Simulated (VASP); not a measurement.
The system is La.

```xyz
2
Lattice="3.7500 0.0000 0.0000 -1.8750 3.2476 0.0000 0.0000 0.0000 6.0700" Properties=species:S:1:pos:R:3 pbc="T T T"
La    0.0000    2.1651    1.5175
La    1.8750    1.0825    4.5525
```

```yaml
Program: VASP 6.6.1
Task: relaxation of cell and atoms
Functional: PBEsol
Potentials_or_basis: VASP PAW PBE potentials, release 64 (La)
Cutoff: 600 eV
k_mesh: 15 × 15 × 8
Occupations: gaussian, width 0.1 eV
Spin: no spin polarisation
```

At the start: pressure -1.6 GPa; volume 36.96 Å³/atom.

How do energy, volume and symmetry change on relaxing?

Over 10 steps the energy falls by 13.1 meV/atom and the volume is 34.50 Å³/atom (-6.7 %); space group P6_3/mmc (No. 194, to 0.1 Å) before and after.

Step by step:
```
step  energy change (eV)  largest force (eV/Å)  pressure (GPa)  volume (Å³)
   1              0.0000                0.0000           -1.63        73.92
   2             -0.0243                0.0000           -0.28        69.97
   3             -0.0250                0.0000           -0.01        69.25
   4             -0.0250                0.0000            0.03        69.16
   5             -0.0257                0.0000            0.01        69.11
   6             -0.0261                0.0000            0.01        69.06
   7             -0.0261                0.0000            0.00        68.94
   8             -0.0262                0.0000            0.02        69.01
   9             -0.0263                0.0000            0.02        69.00
  10             -0.0262                0.0000            0.01        69.00
```

Final structure:
```
La
1.0
     3.64155    0.00000    0.00000
    -1.82078    3.15368    0.00000
     0.00000    0.00000    6.00848
La
2
Direct
  0.33333 0.66667 0.25000
  0.66667 0.33333 0.75000
```

Caveat: the PAW data sets were made with another functional, which shifts forces and pressure a little.

Run time: the PBEsol cell relaxation behind this (2 atoms in its input) took 23 min of wall time on one MPI rank of Intel Xeon 6975P-C (Granite Rapids). Launch command: `mpirun -np 1 vasp_std > vasp.out`. The host was shared, so the time is rough.
